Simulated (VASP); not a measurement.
Input of a VASP 6.6.1 run:

The input INCAR:

```
ALGO = Normal
EDIFF = 1E-6
ENCUT = 600
GGA = PE
GGA_COMPAT = False
ISIF = 2
ISMEAR = 0
ISYM = 0
LASPH = True
LCHARG = True
LELF = True
LREAL = False
LVHAR = True
LWAVE = False
NBANDS = 19
NELM = 120
PREC = Accurate
SIGMA = 0.1
```

File KPOINTS:

```
k-points
0
Gamma
  1 4 6
```

Contents of POSCAR:

```
CaF2
1.0
    3.7495730000      0.0000000000      0.0000000000
    0.0000000000      3.7495730000      0.0000000000
    0.0000000000      0.0000000000      3.0228940000
Ca F
1 2
Direct
    0.0000000000      0.0000000000      0.5000000000
    0.0000000000      0.5000000000      0.0000000000
    0.5000000000      0.0000000000      0.0000000000
```

Potentials or basis: VASP PAW PBE potentials, release 64 (Ca_sv, F).

Launch:

```console
$ cat potpaw_PBE.64/Ca_sv/POTCAR potpaw_PBE.64/F/POTCAR > POTCAR
$ mpirun -np 1 vasp_std > vasp.out
```

(1) Predict the band gap on the k mesh.

(2) What does it give for the pressure?

Results:

(1) 5.64 eV, indirect (least direct gap 5.71 eV).

(2) -1.0 GPa.

Caveat: the k points lie up to 1.68 Å⁻¹ apart.

The PBE single point behind this (3 atoms in its input) took 16 s (wall time) on one MPI rank of Intel Xeon 8259CL. The host was shared, so the time is rough.
